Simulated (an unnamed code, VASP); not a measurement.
**One calculation of BaO3, two programs**

Contents of INCAR:

```
PREC     = Accurate       # precision mode
ENCUT    = 600            # plane-wave cutoff, eV
EDIFF    = 1E-6           # SCF threshold, eV
ISMEAR   = 0              # smearing method
SIGMA    = 0.1            # smearing width, eV
LREAL    = False          # projectors in reciprocal space
LASPH    = True           # aspherical terms in the spheres
NELM     = 120            # most SCF steps
ALGO     = Normal         # electronic algorithm
ISIF     = 2              # what is computed and relaxed
LWAVE    = False          # write WAVECAR
LCHARG   = True           # write CHGCAR
GGA      = PE             # functional
LELF     = True           # ELF
LVHAR    = True         
NBANDS   = 22             # bands
GGA_COMPAT= False
```

The input KPOINTS:

```
regular mesh
0
Gamma
  6 6 4
```

File POSCAR:

```
BaO3
1.0
    3.4260334400      0.0000000000      0.0000000000
    0.0000000000      3.4260334400      0.0000000000
    0.0000000000      0.0000000000      5.2951759300
Ba O
1 3
Direct
    0.0000000000      0.0000000000      0.5000000000
    0.5000000000      0.5000000000      0.0000000000
    0.0000000000      0.0000000000      0.9034741700
    0.0000000000      0.0000000000      0.0965258300
```

Input for the unnamed code:

```yaml
crystal:
  lattice:
    - [3.42603344, 0.0, 0.0]
    - [0.0, 3.42603344, 0.0]
    - [0.0, 0.0, 5.29517593]
  atoms:
    - { symbol: Ba, position: [0.0, 0.0, 0.5] }
    - { symbol: O, position: [0.5, 0.5, 0.0] }
    - { symbol: O, position: [0.0, 0.0, 0.90347417] }
    - { symbol: O, position: [0.0, 0.0, 0.09652583] }
basis:
  ecutwfc: 420
kpoints:
  mp_grid: { grid: [6, 6, 4] }
hamiltonian:
  xc: pbe
scf:
  occupations: { method: gaussian, width: 0.1 }
  lower_state_search: "off"
output:
  forces: true
  stress: true
  eigenvalues: true
```

Alike in both runs: task single point; functional PBE; k mesh 6 × 6 × 4; occupations gaussian, width 0.1 eV; no spin polarisation.

|  | VASP | unnamed code |
| --- | --- | --- |
| version | VASP 6.6.1 | unnamed code |
| potentials or method | VASP PAW PBE potentials, release 64 (Ba_sv, O) | scalar-relativistic, plane waves, PAW |
| plane-wave cutoff (eV) | 600 | 420 |
| valence electrons in the cell | 28 | 28 |

```tsv
	VASP	unnamed code	unnamed code less VASP
gap on the k mesh at the Fermi level (eV)	none	none	-
rms of the force components (eV/Å)	11.399	9.658	-1.7406
```

Atom by atom the forces differ by 1.741 eV/Å (rms over components). A gap of «none» marks a metal or a gap that the smearing closes. The functional is the same, so the differences come from potentials, cutoffs and numerics.

Neither program's run includes spin-orbit coupling. Noted on VASP's run: the standard files for N, O and F lose accuracy on very short bonds.

Time and hardware:

- unnamed code: 2.4 s of wall time on 1 thread of an Intel Xeon Platinum 8259CL (Skylake/Cascade Lake), started by `dft run input.yaml --threads 1 --pin off --max-ram 2560MiB --backend cpu --events-out ev --progress --plain --runs-dir out`.

Each time is that of a single run on a host shared with other jobs, which can slow it. A time includes anything else that the run computed. The unnamed code was a development build.
